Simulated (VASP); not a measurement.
Runs of VASP 6.6.1 on C. The structure is that of space group P6_3/mmc (No. 194), or close to it. The cells are those of the table. 

```csv
spin,cell,k mesh,pressure (GPa)
off,"a = 2.371, b = 2.371, c = 9.771 Å, angles 90.0, 90.0, 120.0°, 4 atoms",14 × 14 × 3,28.4
off,"a = 2.407, b = 2.407, c = 9.917 Å, angles 90.0, 90.0, 120.0°, 4 atoms",14 × 14 × 3,17.1
"non-collinear, zero start, SOC","a = 2.475, b = 2.475, c = 10.197 Å, angles 90.0, 90.0, 120.0°, 4 atoms",11 × 11 × 3,(a)
off,"a = 2.570, b = 2.570, c = 10.589 Å, angles 90.0, 90.0, 120.0°, 4 atoms",14 × 14 × 3,(b)
off,"a = 2.441, b = 2.441, c = 10.059 Å, angles 90.0, 90.0, 120.0°, 4 atoms",14 × 14 × 3,7.7
```

Alike in all rows: task single point; level revPBE; potentials or basis VASP PAW PBE potentials, release 64 (C); cutoff (eV) 600; smearing fermi-dirac 0.05 eV.

Problem. Estimate the missing entries.

Solution. (a) 0.0; (b) -16.5.

Caveats: this functional lacks dispersion, which binds layers or chains, so the pressure and a relaxed spacing across them are unreliable; the PAW data sets were made with another functional, which shifts forces and pressure a little; the stress differs along the axes, from -0 to 43 GPa (at least some runs); the stress differs along the axes, from -0 to 26 GPa (at least some runs); the stress differs along the axes, from -25 to -0 GPa (at least some runs); the stress differs along the axes, from -0 to 12 GPa (at least some runs).

Wall time of the runs with 4 atoms in the input: revPBE single point (4 runs), 34 to 77 s each; revPBE single point with spin-orbit coupling, 3.2 min. They ran on one MPI rank of Intel Xeon (Emerald Rapids) or Intel Xeon 8481C. Launch command of the longest: `mpirun -np 1 vasp_ncl > vasp.out`. This isn't a like-for-like benchmark. The hosts were shared with other jobs, which can slow a run.
